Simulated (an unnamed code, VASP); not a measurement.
# Zn: VASP beside the unnamed code

INCAR

```
SYSTEM = Zn
ALGO = Normal
EDIFF = 1E-6
ENCUT = 520
GGA = CA
ISIF = 2
ISMEAR = -1
LASPH = .TRUE.
LCHARG = .FALSE.
LREAL = .FALSE.
LWAVE = .FALSE.
NBANDS = 25
NELM = 80
PREC = Accurate
SIGMA = 0.1
```

Contents of KPOINTS:

```
k-points
0
G
  10 10 14
  0 0 0
```

Contents of POSCAR:

```
Zn
1.0
    4.3449538926      0.0000000000      0.0000000000
   -2.1724769463      3.7628404492      0.0000000000
    0.0000000000      0.0000000000      2.6465768040
Zn
3
Direct
    1.0000000000      1.0000000000      0.0000000000
    0.3333333333      0.6666666667      0.5000000000
    0.6666666667      0.3333333333      0.5000000000
```

Input for the unnamed code:

```yaml
crystal:
  lattice:
    - [4.3449538926, 0.0, 0.0]
    - [-2.1724769463, 3.7628404492, 0.0]
    - [0.0, 0.0, 2.646576804]
  atoms:
    - { symbol: Zn, position: [1.0, 1.0, 0.0] }
    - { symbol: Zn, position: [0.3333333333, 0.6666666667, 0.5] }
    - { symbol: Zn, position: [0.6666666667, 0.3333333333, 0.5] }
hamiltonian:
  xc: lda
  pseudopotentials:
    kind: paw
    paw:
      Zn: "pseudopotentials/Zn.paw"
basis:
  ecutwfc: 420
  fft_grid_basis: typed
kpoints:
  mp_grid: { grid: [10, 10, 14], shift: [0, 0, 0] }
magnetization:
  spin_polarized: false
scf:
  occupations: { method: fermi_dirac, width: 0.1 }
  lower_state_search: "off"
output:
  stress: true
  write_density: true
  write_potential: true
  elf: true
  volumetric_format: npy
```

Alike in both runs: task single point; functional LDA; k mesh 10 × 10 × 14; occupations fermi-dirac, width 0.1 eV; no spin polarisation.

```csv
,VASP,unnamed code
version,VASP 6.6.1,unnamed code
potentials or method,"VASP PAW LDA potentials, release 64 (Zn), cutoff 520 eV","plane waves (420 eV) with PAW, scalar-relativistic"
valence electrons in the cell,36,36
```

|  | VASP | unnamed code | unnamed code less VASP |
| --- | --- | --- | --- |
| pressure (GPa) | -2.8 | -3.4 | -0.61 |
| traceless stress, the component that is largest in VASP (GPa) | 0.71 | 0.71 | +0.005 |

LDA's correlation is that of Perdew and Zunger in VASP and of Perdew and Wang (1992) in the unnamed code.
